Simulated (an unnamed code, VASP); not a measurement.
One calculation of TiO2, two programs

```xyz
6
Lattice="-1.9139 1.9139 4.8574 1.9139 -1.9139 4.8574 1.9139 1.9139 -4.8574" Properties=species:S:1:pos:R:3 pbc="T T T"
Ti    0.0000    0.0000    0.0000
Ti    0.0000    1.9139    2.4287
O     0.0000    0.0000    1.9977
O     0.0000    1.9139    4.4264
O     0.0000    1.9139    0.4310
O     0.0000    0.0000    7.7170
```

Alike in both runs: functional r2SCAN; k mesh 10 × 10 × 10; occupations fermi-dirac, width 0.02 eV; no spin polarisation.

The unnamed code relaxed the structure, and its values are those at the end. VASP's run is a single point on that final structure, the one shown.

```csv
,VASP,unnamed code
version,VASP 6.6.1,unnamed code
potentials or method,"VASP PAW PBE potentials, release 64 (Ti_sv, O)",PAW plane waves
plane-wave cutoff (eV),520,500
valence electrons in the cell,48,48
```

```tsv
	VASP	unnamed code	unnamed code less VASP
gap on the k mesh at the Fermi level (eV)	2.51	2.49	-0.018
pressure (GPa)	-6.5	-7.4	-0.99
rms of the force components (eV/Å)	0.016	0.002	-0.0145
```

VASP's potentials were made for PBE, not for r2SCAN. The unnamed code's warnings: stress scf threshold loose.

Time and hardware:

|  | unnamed code | VASP |
| --- | --- | --- |
| wall time | 74 s | not given |
| run on | 2 threads | 1 core |
| processor | Intel Xeon 6975P-C (Granite Rapids) | virtual AMD Turin |
| launch command | `dft run input.yaml --threads 2 --pin off --max-ram 5120MiB --backend cpu --events-out ev --progress --plain --runs-dir out` | `mpirun -np 1 vasp_std > vasp.out` |

Each time is that of a single run on a shared host, so it is rough. The unnamed code's time covers its whole relaxation, of 4 steps. The unnamed code was a development build. These times show the scale of the cost.
